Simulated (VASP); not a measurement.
# NiF4 (P6/mmm) in VASP: notebook

NiF4 is run at these levels: PBE; tasks: single point.

All numbers are computed with VASP 6.6.1; they aren't measurements. Logs are shortened: lines on timing, memory, paths and dates and some standing lists are left out, and cuts for length are marked.

## Step 1: The cell of the first run

Symmetry: P6/mmm, No. 191, hexagonal system. The conventional cell has a = 4.403 Å, b = 4.403 Å, c = 3.763 Å, α = 90.00°, β = 90.00°, γ = 120.00°. Within 2.5 Å of Ni (site symmetry 6/mmm) lie 8 F at 1.88 to 2.20 Å. F (site symmetry 6/mmm) has 2 Ni at 1.88 Å within 2.5 Å. Within 2.9 Å of F (site symmetry mmm) lie 8 F at 2.20 to 2.90 Å and 2 Ni at 2.20 Å.

The cell was generated, and may not be a known phase.

## Step 2: Single point, PBE, collinear spin, ferromagnetic start

File INCAR:

```
PREC = Accurate
ENCUT = 600
EDIFF = 1E-6
ISMEAR = 0
SIGMA = 0.15
LREAL = F
LASPH = T
NELM = 200
ALGO = Normal
ISIF = 2
LWAVE = F
LCHARG = F
ISPIN = 2
MAGMOM = 2 0 0 0 0
LORBIT = 11
LMAXMIX = 4
GGA = PE
NBANDS = 31
GGA_COMPAT = F
```

File KPOINTS:

```
regular mesh
0
Gamma
  4 4 3
```

File POSCAR:

```
NiF4
1.0
    4.4030617045      0.0000000000      0.0000000000
   -2.2015308522      3.8131632905      0.0000000000
    0.0000000000      0.0000000000      3.7631630468
Ni F
1 4
Direct
    0.0000000000      0.0000000000      0.5000000000
    0.0000000000      0.0000000000      0.0000000000
    0.5000000000      0.0000000000      0.5000000000
    0.0000000000      0.5000000000      0.5000000000
    0.5000000000      0.5000000000      0.5000000000
```

Potentials or basis: VASP PAW PBE potentials, release 64 (Ni, F).

Run with:

```
> cat potpaw_PBE.64/Ni/POTCAR potpaw_PBE.64/F/POTCAR > POTCAR
> mpirun -np 1 vasp_std > vasp.out
```

OUTCAR:

```text
PREC = Accurate
   ENCUT = 600
   EDIFF = 1E-6
   ISMEAR = 0
   LREAL = F
   LASPH = T
   NELM = 200
   ISIF = 2
   ISPIN = 2
   LORBIT = 11
   GGA = PE

 ion  position               nearest neighbor table
   1  0.000  0.000  0.500-   2 1.88   2 1.88   4 2.20   4 2.20   3 2.20   3 2.20   5 2.20   5 2.20

   2  0.000  0.000  0.000-   1 1.88   1 1.88
   3  0.500  0.000  0.500-   1 2.20   1 2.20
   4  0.000  0.500  0.500-   1 2.20   1 2.20
   5  0.500  0.500  0.500-   1 2.20   1 2.20

  LATTYP: Found a hexagonal cell.
 ALAT       =     4.4030617045
 C/A-ratio  =     0.8546696139

  Lattice vectors:

 A1 = (   4.4030617045,   0.0000000000,   0.0000000000)
 A2 = (  -2.2015308522,   3.8131632905,   0.0000000000)
 A3 = (   0.0000000000,   0.0000000000,   3.7631630468)

Analysis of symmetry for initial positions (statically):
=====================================================================
 Subroutine PRICEL returns:
 Original cell was already a primitive cell.

 Routine SETGRP: Setting up the symmetry group for a
 hexagonal supercell.

 Subroutine GETGRP returns: Found 24 space group operations
 (whereof 24 operations were pure point group operations)
 out of a pool of 24 trial point group operations.

The static configuration has the point symmetry D_6h.

Analysis of symmetry for dynamics (positions and initial velocities):
=====================================================================
 Subroutine PRICEL returns:
 Original cell was already a primitive cell.

 Routine SETGRP: Setting up the symmetry group for a
 hexagonal supercell.

 Subroutine GETGRP returns: Found 24 space group operations
 (whereof 24 operations were pure point group operations)
 out of a pool of 24 trial point group operations.

The dynamic configuration has the point symmetry D_6h.

Analysis of structural, dynamic, and magnetic symmetry:
=====================================================================
 Subroutine PRICEL returns:
 Original cell was already a primitive cell.

 Routine SETGRP: Setting up the symmetry group for a
 hexagonal supercell.

 Subroutine GETGRP returns: Found 24 space group operations
 (whereof 24 operations were pure point group operations)
 out of a pool of 24 trial point group operations.

The overall configuration has the point symmetry D_6h.

 Subroutine INISYM returns: Found 24 space group operations
 (whereof 24 operations are pure point group operations),
 and found     1 'primitive' translations

----------------------------------------------------------------------------------------

                                     Primitive cell

  volume of cell :      63.1820

  direct lattice vectors                    reciprocal lattice vectors
     4.403061704  0.000000000  0.000000000     0.227114691  0.131124728  0.000000000
    -2.201530852  3.813163290  0.000000000     0.000000000  0.262249456  0.000000000
     0.000000000  0.000000000  3.763163047     0.000000000  0.000000000  0.265733902

  length of vectors
     4.403061704  4.403061704  3.763163047     0.262249456  0.262249456  0.265733902

  position of ions in fractional coordinates (direct lattice)
     0.000000000  0.000000000  0.500000000
     0.000000000  0.000000000  0.000000000
     0.500000000  0.000000000  0.500000000
     0.000000000  0.500000000  0.500000000
     0.500000000  0.500000000  0.500000000

  ion indices of the primitive-cell ions
   primitive index   ion index
                 1           1
                 2           2
                 3           3
                 4           4
                 5           5

----------------------------------------------------------------------------------------

 KPOINTS: regular mesh

Automatic generation of k-mesh.
 Grid dimensions read from file:
 generate k-points for:    4    4    3

 Generating k-lattice:

  Cartesian coordinates                     Fractional coordinates (reciprocal lattice)
     0.056778673  0.032781182  0.000000000     0.250000000  0.000000000  0.000000000
     0.000000000  0.065562364  0.000000000     0.000000000  0.250000000  0.000000000
     0.000000000  0.000000000  0.088577967     0.000000000  0.000000000  0.333333333

  Length of vectors
     0.065562364  0.065562364  0.088577967

  Shift w.r.t. Gamma in fractional coordinates (k-lattice)
     0.000000000  0.000000000  0.000000000

 Subroutine IBZKPT returns following result:
 ===========================================

 Found      8 irreducible k-points:

 Following reciprocal coordinates:
            Coordinates               Weight
  0.000000  0.000000  0.000000      1.000000
  0.250000 -0.000000  0.000000      6.000000
  0.500000 -0.000000  0.000000      3.000000
  0.250000  0.250000  0.000000      6.000000
  0.000000  0.000000  0.333333      2.000000
  0.250000 -0.000000  0.333333     12.000000
  0.500000 -0.000000  0.333333      6.000000
  0.250000  0.250000  0.333333     12.000000
   k-points           NKPTS =      8   k-points in BZ     NKDIM =      8   number of bands    NBANDS=     31
   number of dos      NEDOS =    301   number of ions     NIONS =      5
   total plane-waves  NPLWV =  38880
   dimension x,y,z NGX =    36 NGY =   36 NGZ =   30
   dimension x,y,z NGXF=    72 NGYF=   72 NGZF=   60
   ions per type =               1   4
   NGX,Y,Z   is equivalent  to a cutoff of  13.59, 13.59, 13.25 a.u.
   NGXF,Y,Z  is equivalent  to a cutoff of  27.18, 27.18, 26.51 a.u.
 SYSTEM =  unknown system
   PREC   = accura    normal or accurate (medium, high low for compatibility)
   ISTART =      0    job   : 0-new  1-cont  2-samecut
   ICHARG =      2    charge: 1-file 2-atom 10-const
   ISPIN  =      2    spin polarized calculation?
   LNONCOLLINEAR =      F non collinear calculations
   LSORBIT =      F    spin-orbit coupling
   LASPH  =      T    aspherical Exc in radial PAW
   ENCUT  =  600.0 eV  44.10 Ry    6.64 a.u.   8.79  8.79  7.52*2*pi/ulx,y,z
   NELM   =    200;   NELMIN=  2; NELMDL= -5     # of ELM steps
   EDIFF  = 0.1E-05   stopping-criterion for ELM
   LREAL  =      F    real-space projection
   EDIFFG = 0.1E-04   stopping-criterion for IOM
   NSW    =      0    number of steps for IOM
   IBRION =     -1    ionic relax: 0-MD 1-quasi-New 2-CG
   NFREE  =      0    steps in history (QN), initial steepest desc. (CG)
   ISIF   =      2    stress and relaxation
   ISYM   =      2    0-nonsym 1-usesym 2-fastsym
   POTIM  = 0.5000    time-step for ionic-motion
   TEBEG  =    0.0;   TEEND  =   0.0 temperature during run
   PSTRESS=    0.0 pullay stress
   NELECT =      38.0000    total number of electrons
   NUPDOWN=      -1.0000    fix difference up-down
   EMIN   =  10.00;   EMAX   =-10.00  energy-range for DOS
   EFERMI =   0.00;   METHOD = LEGACY
   ISMEAR =     0;   SIGMA  =   0.15  broadening in eV -4-tet -1-fermi 0-gaus
   EFERMI_NEDOS =   21; number of points for ismear=-14 and -15
   IALGO  =     38    algorithm
   IMIX   =      4    mixing-type and parameters
     AMIX     =   0.40;   BMIX     =  1.00
     AMIX_MAG =   1.60;   BMIX_MAG =  1.00
  volume/ion in A,a.u.               =      12.64        85.27
  Fermi-wavevector in a.u.,A,eV,Ry     =   1.381884  2.611382 25.981736  1.909604
  Thomas-Fermi vector in A             =   2.506627
   LORBIT       =     11    0 simple, 1 ext, 2 COOP (PROOUT), +10 PAW based schemes
   GGA     = PE    functional components
   LHFCALC =     F    Hartree Fock is set to
   AEXX    =    0.0000 exact exchange contribution
   IVDW    =     0    specifies the selected vdW correction
   LEPSILON=     F    determine dielectric tensor
   LRPA    =     F    only Hartree local field effects (RPA)
 spin polarized calculation
 Gauss-broadening in eV      SIGMA  =   0.15
  energy-cutoff  :      600.00
  volume of cell :       63.18
 maximum number of plane-waves:      2124
 NGX is ok and might be reduce to    36

 number of electron      37.9999996 magnetization       2.4308118

 Free energy of the ion-electron system (eV)
  ---------------------------------------------------
  ext. energy  EPLUGINS =         0.00000000
  ---------------------------------------------------
  free energy    TOTEN  =       -16.41980334 eV

  energy without entropy =      -16.32726305  energy(sigma->0) =      -16.37353319

 E-fermi :  -1.6417     XC(G=0):  -9.2784

 val. band max:       -1.6679047424   @ k =   0.5000  -0.0000   0.3333
 cond. band min:      -1.5500351660   @ k =   0.2500  -0.0000   0.0000
 fundamental gap:      0.1178695765
 Fermi energy:        -1.6416609507

 spin component 1

 k-point     1 :       0.0000    0.0000    0.0000
  band No.  band energies     occupation
      1     -23.8582      1.00000
      2     -23.2251      1.00000
      3     -21.9794      1.00000
      4     -21.9794      1.00000
      5      -6.3956      1.00000
      6      -6.3708      1.00000
[... 261 lines left out ...]
     30      19.2766      0.00000
     31      19.8913      0.00000
 Fermi energy:        -1.6416609507

 spin component 2

 k-point     1 :       0.0000    0.0000    0.0000
  band No.  band energies     occupation
      1     -23.6680      1.00000
      2     -22.8475      1.00000
      3     -21.8170      1.00000
      4     -21.8170      1.00000
      5      -6.5115      1.00000
      6      -6.0003      1.00000
[... 261 lines left out ...]
     30      19.3734      0.00000
     31      19.9644      0.00000

------------------------ aborting loop because EDIFF is reached ----------------------------------------

  FORCE on cell =-STRESS in cart. coord.  units (eV):
  Direction    XX          YY          ZZ          XY          YZ          ZX
  --------------------------------------------------------------------------------------
  -------------------------------------------------------------------------------------
  Total       -0.6029889     -0.6029889     -0.1611500     -0.0000000      0.0000000      0.0000000
  in kB      -15.2906758    -15.2906758     -4.0864629     -0.0000000      0.0000000      0.0000000
  external PRESSURE =     -11.5559381 kB  Pullay stress =       0.0000000 kB

 VOLUME and BASIS-vectors are now :
 -----------------------------------------------------------------------------
  energy-cutoff  :      600.00
  volume of cell :       63.18
      direct lattice vectors                 reciprocal lattice vectors
     4.403061704  0.000000000  0.000000000     0.227114691  0.131124728  0.000000000
    -2.201530852  3.813163290  0.000000000     0.000000000  0.262249456  0.000000000
     0.000000000  0.000000000  3.763163047     0.000000000  0.000000000  0.265733902

 POSITION                                       TOTAL-FORCE (eV/Angst)
 -----------------------------------------------------------------------------------
      0.00000      0.00000      1.88158         0.000000      0.000000      0.000000
      0.00000      0.00000      0.00000         0.000000      0.000000      0.000000
      2.20153      0.00000      1.88158         0.000000      0.000000      0.000000
     -1.10077      1.90658      1.88158         0.000000      0.000000      0.000000
      1.10077      1.90658      1.88158        -0.000000      0.000000      0.000000
 -----------------------------------------------------------------------------------
    total drift:                                0.000000      0.000000      0.000000

  FREE ENERGIE OF THE ION-ELECTRON SYSTEM (eV)
  ---------------------------------------------------
  free  energy   TOTEN  =       -16.4198033402 eV

  energy  without entropy=      -16.3272630457  energy(sigma->0) =      -16.37353319

 total charge

# of ion       s       p       d       tot
------------------------------------------
    1        0.280   0.356   7.935   8.571
    2        1.730   4.336   0.000   6.066
    3        1.755   4.166   0.000   5.920
    4        1.755   4.166   0.000   5.920
    5        1.755   4.166   0.000   5.920
--------------------------------------------------
tot          7.275  17.189   7.935  32.398

 magnetization (x)

# of ion       s       p       d       tot
------------------------------------------
    1        0.013   0.009   1.916   1.938
    2        0.008   0.205   0.000   0.212
    3        0.001   0.077   0.000   0.079
    4        0.001   0.077   0.000   0.079
    5        0.001   0.077   0.000   0.079
--------------------------------------------------
tot          0.025   0.445   1.916   2.386
```

Run time: 85 s. Hardware: 1 thread of Intel Xeon 8481C, shared host; peak memory 0.22 GiB.

Results:

| Quantity | Value |
| --- | --- |
| Free energy | -16.4198 eV |
| Pressure | -1.2 GPa |
| Net moment | 2.43 μB per cell |
| Site moments | Ni +1.94; F +0.21, +0.08 (each value once) μB |
| Valence electrons inside the program's atomic spheres | Ni 8.57; F 6.07, 5.92 (each value once) |

Caveat: the k points lie up to 0.56 Å⁻¹ apart; a cell with one magnetic atom can't hold antiferromagnetic order, which such compounds often take; semilocal functionals often make such compounds metallic where correlation or magnetic order opens a gap, which also shifts bond lengths. With open d or f shells a metallic result of PBE can be an artefact of self-interaction; +U or a hybrid may open a gap.

## Step 3: Single point, PBE, collinear spin, ferromagnetic start

This run uses another cell than the first one, of 14.01 Å³/atom.

File INCAR:

```
  ALGO = Normal
  EDIFF = 1E-6
  ENCUT = 600
  GGA = PE
  GGA_COMPAT = F
  ISIF = 2
  ISMEAR = 0
  ISPIN = 2
  LASPH = T
  LCHARG = F
  LMAXMIX = 4
  LORBIT = 11
  LREAL = F
  LWAVE = F
  MAGMOM = 2 0 0 0 0
  NBANDS = 31
  NELM = 200
  PREC = Accurate
  SIGMA = 0.15
```

File KPOINTS:

```
k-points
0
Gamma
  3 3 3
```

File POSCAR:

```
NiF4
1.0
    4.8201110451      0.0000000000      0.0000000000
   -2.4100555226      4.1743386141      0.0000000000
    0.0000000000      0.0000000000      3.4806529500
Ni F
1 4
Direct
    0.0000000000      0.0000000000      0.0000000000
    0.5000000000      0.0000000000      0.5000000000
    0.0000000000      0.5000000000      0.5000000000
    0.5000000000      0.5000000000      0.5000000000
    0.0000000000      0.0000000000      0.5000000000
```

Potentials or basis: VASP PAW PBE potentials, release 64 (Ni, F).

Run with:

```
> cat potpaw_PBE.64/Ni/POTCAR potpaw_PBE.64/F/POTCAR > POTCAR
> mpirun -np 1 vasp_std > vasp.out
```

Wall time 93 s (1 thread of Intel Xeon 8481C, shared host); peak memory 0.23 GiB.

Results (log left out):

```
Free energy                                           : -13.5422 eV
Pressure                                              : 0.5 GPa
Net moment                                            : 1.70 μB per cell
Site moments                                          : Ni +1.67; F -0.11, +0.31 (each value once) μB
Valence electrons inside the program's atomic spheres : Ni 8.78; F 5.87, 6.08 (each value once)
```

Stress tensor (GPa, compression positive):
```
0.77 0.00 0.00
0.00 0.77 0.00
0.00 0.00 0.01
```

Levels at points of the mesh, in eV from the Fermi level:
Spin up:
```csv
k point,band 18,band 19,band 20,band 21,band 22,band 23
"(0.00, 0.00, 0.00)",-0.58,-0.18,0.74,0.74,4.16,11.02
```
Spin down:
| k point | band 16 | band 17 | band 18 | band 19 | band 20 | band 21 |
| --- | --- | --- | --- | --- | --- | --- |
| (0.00, 0.00, 0.00) | -0.54 | -0.31 | -0.31 | 0.01 | 0.13 | 0.13 |

Caveat: the k points lie up to 0.60 Å⁻¹ apart; a cell with one magnetic atom can't hold antiferromagnetic order, which such compounds often take; semilocal functionals often make such compounds metallic where correlation or magnetic order opens a gap, which also shifts bond lengths. With open d or f shells a metallic result of PBE can be an artefact of self-interaction; +U or a hybrid may open a gap.
